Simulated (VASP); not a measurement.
Write the native input for VASP 6.6.1 that does the following.

```yaml
Task: relaxation of cell and atoms
Functional: PBE
Potentials_or_basis: VASP PAW PBE potentials, release 64 (Sc_sv, As)
Cutoff: 600 eV
k_mesh: 3 × 3 × 4
Occupations: gaussian, width 0.2 eV
Spin: no spin polarisation
Dipole_correction: no
Further_INCAR_settings: ALGO = Fast; EDIFF = 1e-06; IBRION = 2; EDIFFG = -0.08; NSW = 36; ISIF = 3
```

The structure of Sc6As lies in POSCAR:

```
Sc6As
1.0
    5.9813645800      0.0000000000      0.0000000000
   -2.9906822900      5.1800136700      0.0000000000
    0.0000000000      0.0000000000      4.8679236600
Sc As
6 1
Direct
    0.7807125700      0.2192874300      0.5000000000
    0.7807125700      0.5614251400      0.5000000000
    0.4385748600      0.2192874300      0.5000000000
    0.2192874300      0.7807125700      0.5000000000
    0.2192874300      0.4385748600      0.5000000000
    0.5614251400      0.7807125700      0.5000000000
    0.0000000000      0.0000000000      0.0000000000
```

The cell was generated, and may not be a known phase.

The input as run:

INCAR

```
SYSTEM = Sc6As
PREC = Accurate ; ENCUT = 600
EDIFF = 1E-6 ; ISMEAR = 0
SIGMA = 0.2 ; LREAL = .False.
LASPH = .True. ; NELM = 80
ALGO = Fast ; ISIF = 3
LWAVE = .False. ; LCHARG = .False.
GGA = PE ; IBRION = 2
NSW = 36 ; EDIFFG = -0.08
```

KPOINTS

```
Automatic mesh
0
Gamma
  3 3 4
  0 0 0
```

Potentials or basis: VASP PAW PBE potentials, release 64 (Sc_sv, As).

The run is started by

```bash
$ cat potpaw_PBE.64/Sc_sv/POTCAR potpaw_PBE.64/As/POTCAR > POTCAR
$ mpirun -np 1 vasp_std > vasp.out
```

It gave:

* Relaxed volume: 22.71 Å³/atom
* Relaxed cell: a = 7.894 Å, b = 7.894 Å, c = 2.947 Å, α = 90.00°, β = 90.00°, γ = 120.00°
* Space group after relaxing (to 0.1 Å): P6/mmm (No. 191)
* Energy gained by relaxing: 2705.1 meV/atom
* Ionic steps: 14
* Pressure after relaxing: 0.0 GPa
* Largest force after relaxing: 0.023 eV/Å
* Band gap on the k mesh: zero (an odd number of electrons rules out a gap without spin polarisation)

Caveat: the k points lie up to 0.53 Å⁻¹ apart in the final cell, too coarse for converged energies and pressures of a metal; a cell axis changed by over 15 % at a fixed basis, so the end point is rough.

It took 51 min on 1 thread of Intel(R) Xeon(R) Platinum 8259CL CPU @ 2.50GHz (Skylake/Cascade Lake) (shared host), peak memory 0.34 GiB.
